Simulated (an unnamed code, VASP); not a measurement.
# Two plane-wave programs on CaSi2S2

```
CELL_PARAMETERS angstrom
3.96367 0.00000 0.00000
0.00000 3.96367 0.00000
0.00000 0.00000 14.86596
ATOMIC_POSITIONS crystal
Ca 0.00000 0.00000 0.00000
Ca 0.50000 0.50000 0.50000
Si 0.00000 0.00000 0.57766
Si 0.50000 0.50000 0.07766
Si 0.00000 0.00000 0.42234
Si 0.50000 0.50000 0.92234
S 0.50000 0.00000 0.14999
S 0.00000 0.50000 0.85001
S 0.00000 0.50000 0.35001
S 0.50000 0.00000 0.64999
```

Alike in both runs: functional PBE; k mesh 4 × 4 × 2; occupations gaussian, width 0.1 eV; no spin polarisation.

The unnamed code relaxed the structure, and its values are those at the end. VASP's run is a single point on that final structure, the one shown.

|  | VASP | unnamed code |
| --- | --- | --- |
| version | VASP 6.6.1 | unnamed code |
| potentials or method | VASP PAW PBE potentials, release 64 (Ca_sv, Si, S) | scalar-relativistic, plane waves, PAW |
| plane-wave cutoff (eV) | 520 | 420 |
| valence electrons in the cell | 60 | 60 |

|  | VASP | unnamed code | unnamed code less VASP |
| --- | --- | --- | --- |
| gap on the k mesh at the Fermi level (eV) | none | none | - |
| pressure (GPa) | 0.2 | 0.2 | +0.03 |
| rms of the force components (eV/Å) | 0.014 | 0.009 | -0.0044 |

A gap of «none» marks a metal or a gap that the smearing closes.

The k mesh is coarse, so the values compare programs but aren't converged.

Cost of the runs:

|  | unnamed code | VASP |
| --- | --- | --- |
| wall time | 177 s | not given |
| run on | 1 thread | 1 core |
| processor | Arm Neoverse N1 | Intel Xeon Platinum 8259CL (Skylake/Cascade Lake) |
| launch command | `dft run input.yaml --threads 1 --pin off --max-ram 2560MiB --backend cpu --events-out ev --progress --plain --runs-dir out` | `mpirun -np 1 vasp_std > vasp.out` |

Each run was timed once on a host shared with other jobs, which can slow it. The unnamed code's time covers its whole relaxation, of 12 steps. The unnamed code was a development build.
